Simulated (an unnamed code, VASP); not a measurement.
**ScSi: VASP beside the unnamed code**

```
Sc Si
1.0
     1.99696   -4.95349    0.00000
     1.99696    4.95349    0.00000
     0.00000    0.00000    3.66745
Sc Si
2 2
Cartesian
  1.9970 3.5744 2.7506
  1.9970 -3.5744 0.9169
  1.9970 0.7981 2.7506
  1.9970 -0.7981 0.9169
```

Alike in both runs: task single point; functional r2SCAN; k mesh 6 × 6 × 6; occupations gaussian, width 0.1 eV; no spin polarisation.

|  | VASP | unnamed code |
| --- | --- | --- |
| version | VASP 6.6.1 | unnamed code |
| potentials or method | VASP PAW PBE potentials, release 64 (Sc_sv, Si) | scalar-relativistic, plane waves, PAW |
| plane-wave cutoff (eV) | 550 | 500 |
| valence electrons in the cell | 30 | 30 |

The unnamed code gave:

```
gap on the k mesh at the Fermi level (eV)                     : none
pressure (GPa)                                                : -0.1
traceless stress, the component that is largest in VASP (GPa) : 0.62
rms of the force components (eV/Å)                            : 0.023
```

Problem. What did VASP give for the same quantities?

Solution. gap on the k mesh at the Fermi level (eV): none; pressure (GPa): 0.1; traceless stress, the component that is largest in VASP (GPa): 0.58; rms of the force components (eV/Å): 0.020.

VASP's potentials were made for PBE, not for r2SCAN. Atom by atom the forces differ by 0.006 eV/Å (rms over components). A gap of «none» marks a metal or a gap that the smearing closes.

Time and hardware:

|  | VASP | unnamed code |
| --- | --- | --- |
| wall time | not given | 3.6 s |
| run on | 1 core | 2 threads |
| processor | Intel Xeon Platinum 8375C (Ice Lake) | Intel Xeon 6975P-C (Granite Rapids) |
| launch command | `mpirun -np 1 vasp_std > vasp.out` | `dft run input.yaml --threads 2 --pin off --max-ram 5120MiB --backend cpu --events-out ev --progress --plain --runs-dir out` |

Each time is that of a single run on a host shared with other jobs, which can slow it. A time includes anything else that the run computed. The unnamed code was a development build. These times show the scale of the cost.
